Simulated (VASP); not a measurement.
CoO:

```xyz
2
Lattice="0.0000 2.1315 2.1315 2.1315 0.0000 2.1315 2.1315 2.1315 0.0000" Properties=species:S:1:pos:R:3 pbc="T T T"
Co    0.0000    0.0000    0.0000
O     2.1315    2.1315    2.1315
```

* Program: VASP 6.6.1
* Task: relaxation of cell and atoms
* Functional: r2SCAN
* Potentials or basis: VASP PAW PBE potentials, release 64 (Co, O)
* Cutoff: 660 eV
* k mesh: 11 × 11 × 11
* Occupations: fermi-dirac, width 0.05 eV
* Spin: collinear spin, ferromagnetic start
* Starting moments: [2.0, 0.0] μB

At the start: pressure -7.7 GPa; volume 9.68 Å³/atom.

**Question.** Where does the relaxation end?

**Answer.** Over 3 steps the energy falls by 9.1 meV/atom and the volume is 9.32 Å³/atom (-3.8 %); space group Fm-3m (No. 225, to 0.1 Å) before and after; moment 3.00 μB per cell.

The path:
```
step  energy change (eV)  largest force (eV/Å)  pressure (GPa)  volume (Å³)
   1              0.0000                0.0000           -7.66        19.37
   2             -0.0072                0.0000            6.78        18.10
   3             -0.0183                0.0000            0.00        18.64
```

Final structure:
```
Co O
1.0
     0.00000    2.10431    2.10431
     2.10431    0.00000    2.10431
     2.10431    2.10431    0.00000
Co O
1 1
Direct
  0.00000 0.00000 0.00000
  0.50000 0.50000 0.50000
```

Caveat: the PAW data sets were made with another functional, which shifts forces and pressure a little; a cell with one magnetic atom can't hold antiferromagnetic order, which such compounds often take.

Run time: the r2SCAN cell relaxation behind this (2 atoms in its input) took 16 min of wall time on one MPI rank of virtual AMD Turin. The command was `mpirun -np 1 vasp_std > vasp.out`. The host was shared, so the time is rough.
